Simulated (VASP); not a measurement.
# Ti in VASP: electric field gradients with PBE

Aim: the electric field gradients of Ti with PBE.

Program: VASP 6.6.1. These are calculated values, not measurements. Logs are shortened: lines on timing, memory, paths and dates and some standing lists are left out, and cuts for length are marked.

### 1 The cell of the first run

The cell holds a slab with vacuum, 1 atom: a = 2.665 Å, b = 2.665 Å, c = 16.000 Å, α = 90.00°, β = 90.00°, γ = 120.00°.

### 2 Electric field gradients, PBE

INCAR reads:

```
PREC = Accurate
ENCUT = 400
EDIFF = 1E-8
ISMEAR = -1
SIGMA = 0.03
LREAL = False
LASPH = True
NELM = 120
ALGO = Normal
ISIF = 2
LWAVE = False
LCHARG = False
LDIPOL = True
IDIPOL = 3
DIPOL = 0.5 0.5 0.500
GGA = PE
LEFG = True
NBANDS = 12
GGA_COMPAT = False
NELMDL = -8
```

KPOINTS reads:

```
regular mesh
0
Gamma
  15 15 1
```

POSCAR reads:

```
Ti
1.0
    2.6654937221      0.0000000000      0.0000000000
   -1.3327468611      2.3083852770      0.0000000000
    0.0000000000      0.0000000000     16.0000000000
Ti
1
Direct
    0.0000000000      0.0000000000      0.5000000000
```

Potentials or basis: VASP PAW PBE potentials, release 64 (Ti_sv).

Run with:

```sh
cat potpaw_PBE.64/Ti_sv/POTCAR > POTCAR
mpirun -np 1 vasp_std > vasp.out
```

OUTCAR:

```text
PREC = Accurate
   ENCUT = 400
   EDIFF = 1E-8
   ISMEAR = -1
   LREAL = False
   LASPH = True
   NELM = 120
   ISIF = 2
   GGA = PE
   NELMDL = -8

 ion  position               nearest neighbor table
   1  0.000  0.000  0.500-

  LATTYP: Found a hexagonal cell.
 ALAT       =     2.6654937221
 C/A-ratio  =     6.0026402866

  Lattice vectors:

 A1 = (   2.6654937221,   0.0000000000,   0.0000000000)
 A2 = (  -1.3327468611,   2.3083852770,   0.0000000000)
 A3 = (   0.0000000000,   0.0000000000,  16.0000000000)

Analysis of symmetry for initial positions (statically):
=====================================================================
 Subroutine PRICEL returns:
 Original cell was already a primitive cell.

 Routine SETGRP: Setting up the symmetry group for a
 hexagonal supercell.

 Subroutine GETGRP returns: Found 24 space group operations
 (whereof 24 operations were pure point group operations)
 out of a pool of 24 trial point group operations.

The static configuration has the point symmetry D_6h.

Analysis of symmetry for dynamics (positions and initial velocities):
=====================================================================
 Subroutine PRICEL returns:
 Original cell was already a primitive cell.

 Routine SETGRP: Setting up the symmetry group for a
 hexagonal supercell.

 Subroutine GETGRP returns: Found 24 space group operations
 (whereof 24 operations were pure point group operations)
 out of a pool of 24 trial point group operations.

The dynamic configuration has the point symmetry D_6h.

 Subroutine INISYM returns: Found 24 space group operations
 (whereof 24 operations are pure point group operations),
 and found     1 'primitive' translations

----------------------------------------------------------------------------------------

                                     Primitive cell

  volume of cell :      98.4478

  direct lattice vectors                    reciprocal lattice vectors
     2.665493722  0.000000000  0.000000000     0.375165018  0.216601624  0.000000000
    -1.332746861  2.308385277  0.000000000     0.000000000  0.433203248  0.000000000
     0.000000000  0.000000000 16.000000000     0.000000000  0.000000000  0.062500000

  length of vectors
     2.665493722  2.665493722 16.000000000     0.433203248  0.433203248  0.062500000

  position of ions in fractional coordinates (direct lattice)
     0.000000000  0.000000000  0.500000000

  ion indices of the primitive-cell ions
   primitive index   ion index
                 1           1

----------------------------------------------------------------------------------------

 KPOINTS: regular mesh

Automatic generation of k-mesh.
 Grid dimensions read from file:
 generate k-points for:   15   15    1

 Generating k-lattice:

  Cartesian coordinates                     Fractional coordinates (reciprocal lattice)
     0.025011001  0.014440108  0.000000000     0.066666667  0.000000000  0.000000000
     0.000000000  0.028880217  0.000000000     0.000000000  0.066666667  0.000000000
     0.000000000  0.000000000  0.062500000     0.000000000  0.000000000  1.000000000

  Length of vectors
     0.028880217  0.028880217  0.062500000

  Shift w.r.t. Gamma in fractional coordinates (k-lattice)
     0.000000000  0.000000000  0.000000000

 Subroutine IBZKPT returns following result:
 ===========================================

 Found     27 irreducible k-points:

 Following reciprocal coordinates:
            Coordinates               Weight
  0.000000  0.000000  0.000000      1.000000
  0.066667  0.000000  0.000000      6.000000
  0.133333  0.000000  0.000000      6.000000
  0.200000  0.000000  0.000000      6.000000
  0.266667  0.000000  0.000000      6.000000
  0.333333  0.000000  0.000000      6.000000
[... 16 lines left out ...]
  0.333333  0.200000  0.000000     12.000000
  0.400000  0.200000  0.000000      6.000000
 [... further k-points ...]
   k-points           NKPTS =     27   k-points in BZ     NKDIM =     27   number of bands    NBANDS=     12
   number of dos      NEDOS =    301   number of ions     NIONS =      1
   total plane-waves  NPLWV =  34992
   dimension x,y,z NGX =    18 NGY =   18 NGZ =  108
   dimension x,y,z NGXF=    36 NGYF=   36 NGZF=  216
   ions per type =               1
   NGX,Y,Z   is equivalent  to a cutoff of  11.23, 11.23, 11.22 a.u.
   NGXF,Y,Z  is equivalent  to a cutoff of  22.45, 22.45, 22.44 a.u.
 SYSTEM =  unknown system
   PREC   = accura    normal or accurate (medium, high low for compatibility)
   ISTART =      0    job   : 0-new  1-cont  2-samecut
   ICHARG =      2    charge: 1-file 2-atom 10-const
   ISPIN  =      1    spin polarized calculation?
   LNONCOLLINEAR =      F non collinear calculations
   LSORBIT =      F    spin-orbit coupling
   LASPH  =      T    aspherical Exc in radial PAW
   ENCUT  =  400.0 eV  29.40 Ry    5.42 a.u.   4.35  4.35 26.09*2*pi/ulx,y,z
   NELM   =    120;   NELMIN=  2; NELMDL= -8     # of ELM steps
   EDIFF  = 0.1E-07   stopping-criterion for ELM
   LREAL  =      F    real-space projection
   EDIFFG = 0.1E-06   stopping-criterion for IOM
   NSW    =      0    number of steps for IOM
   IBRION =     -1    ionic relax: 0-MD 1-quasi-New 2-CG
   NFREE  =      0    steps in history (QN), initial steepest desc. (CG)
   ISIF   =      2    stress and relaxation
   ISYM   =      2    0-nonsym 1-usesym 2-fastsym
   POTIM  = 0.5000    time-step for ionic-motion
   TEBEG  =    0.0;   TEEND  =   0.0 temperature during run
   PSTRESS=    0.0 pullay stress
   NELECT =      12.0000    total number of electrons
   NUPDOWN=      -1.0000    fix difference up-down
   EMIN   =  10.00;   EMAX   =-10.00  energy-range for DOS
   EFERMI =   0.00;   METHOD = LEGACY
   ISMEAR =    -1;   SIGMA  =   0.03  broadening in eV -4-tet -1-fermi 0-gaus
   EFERMI_NEDOS =   21; number of points for ismear=-14 and -15
   IALGO  =     38    algorithm
   IMIX   =      4    mixing-type and parameters
     AMIX     =   0.40;   BMIX     =  1.00
     AMIX_MAG =   1.60;   BMIX_MAG =  1.00
  volume/ion in A,a.u.               =      98.45       664.36
  Fermi-wavevector in a.u.,A,eV,Ry     =   0.811708  1.533906  8.964473  0.658870
  Thomas-Fermi vector in A             =   1.921117
   LORBIT       =      0    0 simple, 1 ext, 2 COOP (PROOUT), +10 PAW based schemes
   GGA     = PE    functional components
   LHFCALC =     F    Hartree Fock is set to
   AEXX    =    0.0000 exact exchange contribution
   IVDW    =     0    specifies the selected vdW correction
   LEPSILON=     F    determine dielectric tensor
   LRPA    =     F    only Hartree local field effects (RPA)
 non-spin polarized calculation
  energy-cutoff  :      400.00
  volume of cell :       98.45
 maximum number of plane-waves:      1847
 NGX is ok and might be reduce to    18
   NGX =  9   NGY =  9   NGZ = 53

 dipolmoment           0.000000      0.000000     -0.000000 electrons x Angstroem

 number of electron      12.0000011 magnetization

 dipolmoment           0.000000      0.000000      0.000000 electrons x Angstroem

 Free energy of the ion-electron system (eV)
  ---------------------------------------------------
  ext. energy  EPLUGINS =         0.00000000
  ---------------------------------------------------
  free energy    TOTEN  =        -5.95064006 eV

  energy without entropy =       -5.94299348  energy(sigma->0) =       -5.94681677

 E-fermi :  -2.0272     XC(G=0):  -3.1192

 val. band max:       -2.0721205268   @ k =   0.3333   0.2667   0.0000
 cond. band min:      -2.0253860993   @ k =   0.1333   0.0667   0.0000
 fundamental gap:      0.0467344274
 Fermi energy:        -2.0271774458

 k-point     1 :       0.0000    0.0000    0.0000
  band No.  band energies     occupation
      1     -58.5931      2.00000
      2     -34.8866      2.00000
      3     -34.2299      2.00000
      4     -34.2299      2.00000
      5      -6.2340      2.00000
      6      -2.3321      1.99992
      7      -1.8718      0.01121
      8      -0.8051      0.00000
      9      -0.8051      0.00000
     10       1.3326      0.00000
     11       1.3326      0.00000
     12       1.9219      0.00000
[... 331 lines left out ...]
 k-point    24 :       0.4000    0.2000    0.0000
  band No.  band energies     occupation
      1     -58.3568      2.00000
      2     -35.2014      2.00000
      3     -34.7275      2.00000
      4     -34.6925      2.00000
      5      -3.0255      2.00000
      6      -2.3872      1.99999
      7      -0.7386      0.00000
      8      -0.5413      0.00000
      9       0.2719      0.00000
     10       4.6545      0.00000
     11       6.5969      0.00000
     12       6.7536      0.00000

 [... further k-points ...]

------------------------ aborting loop because EDIFF is reached ----------------------------------------

 vacuum level on the upper side and lower side of the slab       (xc-potential included)        -0.098        -0.098

  FORCE on cell =-STRESS in cart. coord.  units (eV):
  Direction    XX          YY          ZZ          XY          YZ          ZX
  --------------------------------------------------------------------------------------
  -------------------------------------------------------------------------------------
  Total       -0.1602901     -0.1602901     -0.0977489      0.0000000     -0.0000000     -0.0000000
  in kB       -2.6086225     -2.6086225     -1.5908038      0.0000000     -0.0000000     -0.0000000
  external PRESSURE =      -2.2693496 kB  Pullay stress =       0.0000000 kB

 VOLUME and BASIS-vectors are now :
 -----------------------------------------------------------------------------
  energy-cutoff  :      400.00
  volume of cell :       98.45
      direct lattice vectors                 reciprocal lattice vectors
     2.665493722  0.000000000  0.000000000     0.375165018  0.216601624  0.000000000
    -1.332746861  2.308385277  0.000000000     0.000000000  0.433203248  0.000000000
     0.000000000  0.000000000 16.000000000     0.000000000  0.000000000  0.062500000

 POSITION                                       TOTAL-FORCE (eV/Angst)
 -----------------------------------------------------------------------------------
      0.00000      0.00000      8.00000        -0.000000      0.000000      0.000000
 -----------------------------------------------------------------------------------
    total drift:                               -0.000000      0.000000      0.000000

  FREE ENERGIE OF THE ION-ELECTRON SYSTEM (eV)
  ---------------------------------------------------
  free  energy   TOTEN  =        -5.9506400591 eV

  energy  without entropy=       -5.9429934793  energy(sigma->0) =       -5.94681677

 Electric field gradients (V/A^2)
---------------------------------------------------------------------
 ion       V_xx      V_yy      V_zz      V_xy      V_xz      V_yz
---------------------------------------------------------------------
   1       0.931     0.930    -1.861    -0.001     0.000    -0.000
---------------------------------------------------------------------

 Electric field gradients after diagonalization (V/A^2)
 (convention: |V_zz| > |V_xx| > |V_yy|)
----------------------------------------------------------------------
 ion       V_xx      V_yy      V_zz     asymmetry (V_yy - V_xx)/ V_zz
----------------------------------------------------------------------
   1       0.931     0.930    -1.861       0.001
----------------------------------------------------------------------

           NMR quadrupolar parameters

 Cq : quadrupolar parameter    Cq=e*Q*V_zz/h
 eta: asymmetry parameters     (V_yy - V_xx)/ V_zz
 Q  : nuclear electric quadrupole moment in mb (millibarn)
----------------------------------------------------------------------
 ion       Cq(MHz)       eta       Q (mb)
----------------------------------------------------------------------
   1      -0.005       0.001       1.000
----------------------------------------------------------------------

 vacuum level on the upper side and lower side of the slab         2.272         2.272
```

It took 23 s on 1 thread of Intel Xeon 8481C, shared host; peak memory 0.18 GiB.

What came out:

- Free energy: -5.9506 eV
- Band gap on the k mesh: zero (bands 6 and 7 overlap by 0.55 eV)
- Largest electric field gradient by atom: Ti -1.9 V/Å²

Levels at points of the mesh, in eV from the Fermi level:
| k point | band 2 | band 3 | band 4 | band 5 | band 6 | band 7 | band 8 | band 9 | band 10 | band 11 |
| --- | --- | --- | --- | --- | --- | --- | --- | --- | --- | --- |
| (0.00, 0.00, 0.00) | -32.86 | -32.20 | -32.20 | -4.21 | -0.30 | 0.16 | 1.22 | 1.22 | 3.36 | 3.36 |

Electric field gradients, principal values (V/Å²):
```
atom  least  middle  greatest (by size)
1 Ti  0.930   0.931              -1.861
```

Caveat: without QUAD_EFG the Cq values of the log hold for a quadrupole moment of 1 mb, not for the nuclei.

The gap in the log of VASP goes by the Fermi energy; the results here count the filled bands.